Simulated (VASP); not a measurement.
# Ag2BrCl (R-3m) in VASP: a series of runs, part 2 of 2

VASP 6.6.1. Earlier steps stand in the parts before.

### Step 6. Single point, PBE (volume changed by +6%)

INCAR

```
PREC     = Accurate       # precision mode
ENCUT    = 520            # plane-wave cutoff, eV
EDIFF    = 1E-7           # SCF threshold, eV
ISMEAR   = 0              # smearing method
SIGMA    = 0.01           # smearing width, eV
LREAL    = False          # projectors in reciprocal space
LASPH    = True           # aspherical terms in the spheres
NELM     = 100            # most SCF steps
ALGO     = Normal         # electronic algorithm
ISIF     = 2              # what is computed and relaxed
LWAVE    = False          # write WAVECAR
LCHARG   = False          # write CHGCAR
GGA      = PE             # functional
NBANDS   = 26             # bands
```

KPOINTS

```
regular mesh
0
Gamma
  6 6 6
```

POSCAR

```
Ag2BrCl
1.0
    2.0677821541      1.1938345833      6.7224730663
   -2.0677821541      1.1938345833      6.7224730663
    0.0000000000     -2.3876691665      6.7224730663
Cl Br Ag
1 1 2
Direct
    1.0000000000      0.0000000000      0.0000000000
    0.5000000000      0.5000000000      0.5000000000
    0.2529498416      0.2529498416      0.2529498416
    0.7470501584      0.7470501584      0.7470501584
```

Potentials or basis: VASP PAW PBE potentials, release 64 (Cl, Br, Ag).

On the command line:

```console
$ cat potpaw_PBE.64/Cl/POTCAR potpaw_PBE.64/Br/POTCAR potpaw_PBE.64/Ag/POTCAR > POTCAR
$ mpirun -np 1 vasp_std > vasp.out
```

OUTCAR:

```text
PREC = Accurate
   ENCUT = 520
   EDIFF = 1E-7
   ISMEAR = 0
   LREAL = False
   LASPH = True
   NELM = 100
   ISIF = 2
   GGA = PE

 ion  position               nearest neighbor table
   1  0.000  0.000  0.000-   4 2.89   3 2.89   4 2.89   4 2.89   3 2.89   3 2.89
   2  0.500  0.500  0.500-   3 2.95   4 2.95   3 2.95   3 2.95   4 2.95   4 2.95
   3  0.253  0.253  0.253-   1 2.89   1 2.89   1 2.89   2 2.95   2 2.95   2 2.95
   4  0.747  0.747  0.747-   1 2.89   1 2.89   1 2.89   2 2.95   2 2.95   2 2.95

  LATTYP: Found a trigonal (rhomboedric) cell.
 ALAT       =     7.1339055346
 COS(alpha) =     0.8319707639

  Lattice vectors:

 A1 = (   2.0677821541,   1.1938345833,   6.7224730663)
 A2 = (  -2.0677821541,   1.1938345833,   6.7224730663)
 A3 = (   0.0000000000,  -2.3876691665,   6.7224730663)

Analysis of symmetry for initial positions (statically):
=====================================================================
 Subroutine PRICEL returns:
 Original cell was already a primitive cell.

 Routine SETGRP: Setting up the symmetry group for a
 trigonal (rhombohedral) supercell.

 Subroutine GETGRP returns: Found 12 space group operations
 (whereof 12 operations were pure point group operations)
 out of a pool of 12 trial point group operations.

The static configuration has the point symmetry D_3d.

Analysis of symmetry for dynamics (positions and initial velocities):
=====================================================================
 Subroutine PRICEL returns:
 Original cell was already a primitive cell.

 Routine SETGRP: Setting up the symmetry group for a
 trigonal (rhombohedral) supercell.

 Subroutine GETGRP returns: Found 12 space group operations
 (whereof 12 operations were pure point group operations)
 out of a pool of 12 trial point group operations.

The dynamic configuration has the point symmetry D_3d.

 Subroutine INISYM returns: Found 12 space group operations
[... 113 lines left out ...]
   NUPDOWN=      -1.0000    fix difference up-down
   EMIN   =  10.00;   EMAX   =-10.00  energy-range for DOS
   EFERMI =   0.00;   METHOD = LEGACY
   ISMEAR =     0;   SIGMA  =   0.01  broadening in eV -4-tet -1-fermi 0-gaus
   EFERMI_NEDOS =   21; number of points for ismear=-14 and -15
   IALGO  =     38    algorithm
   IMIX   =      4    mixing-type and parameters
     AMIX     =   0.40;   BMIX     =  1.00
     AMIX_MAG =   1.60;   BMIX_MAG =  1.00
  volume/ion in A,a.u.               =      24.89       167.98
  Fermi-wavevector in a.u.,A,eV,Ry     =   1.166270  2.203931 18.506462  1.360187
  Thomas-Fermi vector in A             =   2.302786
   LORBIT       =      0    0 simple, 1 ext, 2 COOP (PROOUT), +10 PAW based schemes
   GGA     = PE    functional components
   LHFCALC =     F    Hartree Fock is set to
   AEXX    =    0.0000 exact exchange contribution
   IVDW    =     0    specifies the selected vdW correction
   LEPSILON=     F    determine dielectric tensor
   LRPA    =     F    only Hartree local field effects (RPA)
 non-spin polarized calculation
 Gauss-broadening in eV      SIGMA  =   0.01
  energy-cutoff  :      520.00
  volume of cell :       99.57
 maximum number of plane-waves:      2713
 NGX is ok and might be reduce to    54
   NGX = 27   NGY = 27   NGZ = 27

 number of electron      36.0000001 magnetization

 Free energy of the ion-electron system (eV)
  ---------------------------------------------------
  ext. energy  EPLUGINS =         0.00000000
  ---------------------------------------------------
  free energy    TOTEN  =       -10.35306136 eV

  energy without entropy =      -10.35306136  energy(sigma->0) =      -10.35306136

 E-fermi :   2.5942     XC(G=0):  -9.3926

 val. band max:        2.5354740858   @ k =   0.0000   0.0000   0.0000
 cond. band min:       3.3258952744   @ k =   0.0000   0.0000   0.0000
 fundamental gap:      0.7904211887
 Fermi energy:         2.5941635214

 k-point     1 :       0.0000    0.0000    0.0000
  band No.  band energies     occupation
      1     -11.9924      2.00000
      2     -11.6241      2.00000
      3      -1.9328      2.00000
      4      -1.0617      2.00000
      5      -1.0617      2.00000
      6       0.2566      2.00000
[... 685 lines left out ...]
     25      10.7717      0.00000
     26      12.2858      0.00000

 [... further k-points ...]
[... 5 lines left out ...]
  --------------------------------------------------------------------------------------
  -------------------------------------------------------------------------------------
  Total       -1.2899160     -1.2899160     -1.2819944      0.0000000     -0.0000000      0.0000000
  in kB      -20.7559559    -20.7559559    -20.6284899      0.0000000     -0.0000000      0.0000000
  external PRESSURE =     -20.7134673 kB  Pullay stress =       0.0000000 kB

 VOLUME and BASIS-vectors are now :
 -----------------------------------------------------------------------------
  energy-cutoff  :      520.00
  volume of cell :       99.57
      direct lattice vectors                 reciprocal lattice vectors
     2.067782154  1.193834583  6.722473066     0.241804969  0.139606164  0.049584927
    -2.067782154  1.193834583  6.722473066    -0.241804969  0.139606164  0.049584927
     0.000000000 -2.387669166  6.722473066     0.000000000 -0.279212328  0.049584927

 POSITION                                       TOTAL-FORCE (eV/Angst)
 -----------------------------------------------------------------------------------
      0.00000      0.00000      0.00000        -0.000000      0.000000      0.000000
      0.00000      0.00000     10.08371         0.000000      0.000000      0.000000
      0.00000      0.00000      5.10135         0.000000     -0.000000     -0.018114
      0.00000      0.00000     15.06607         0.000000      0.000000      0.018114
 -----------------------------------------------------------------------------------
    total drift:                               -0.000000     -0.000000      0.000000

  FREE ENERGIE OF THE ION-ELECTRON SYSTEM (eV)
  ---------------------------------------------------
  free  energy   TOTEN  =       -10.3530613595 eV

  energy  without entropy=      -10.3530613595  energy(sigma->0) =      -10.35306136
```

Wall time 1.9 min (1 thread of Intel Xeon 6975P-C (Granite Rapids), shared host); peak memory 0.43 GiB.

Results:

```
Free energy            : -10.3531 eV
Pressure               : -2.1 GPa
Largest force          : 0.018 eV/Å
Band gap on the k mesh : 0.79 eV, direct
```

Forces in eV/Å, atoms in the order of the input:
```
Cl   0.000  0.000  0.000
Br   0.000  0.000  0.000
Ag   0.000  0.000 -0.018
Ag   0.000  0.000  0.018
```

 A k mesh can miss the band edges.

### Step 7. Summary

| cell | gap on the mesh (eV) | pressure (GPa) | largest force (eV/Å) |
| --- | --- | --- | --- |
| a = 6.854 Å, angles 33.7°, 4 atoms | 0.74 | 2.9 | 0.03 |
| a = 6.926 Å, angles 33.7°, 4 atoms | 0.75 | 1.3 | 0.02 |
| a = 6.997 Å, angles 33.7°, 4 atoms | 0.76 | -0.1 | - |
| a = 7.066 Å, angles 33.7°, 4 atoms | 0.77 | -1.2 | 0.01 |
| a = 7.134 Å, angles 33.7°, 4 atoms | 0.79 | -2.1 | 0.02 |

Alike in all rows: task single point; level PBE; potentials or basis VASP PAW PBE potentials, release 64 (Cl, Br, Ag); no spin polarisation; k mesh 6 × 6 × 6; cutoff (eV) 520; smearing gaussian 0.01 eV.

Absolute energies hang on the potentials; compare differences alone.
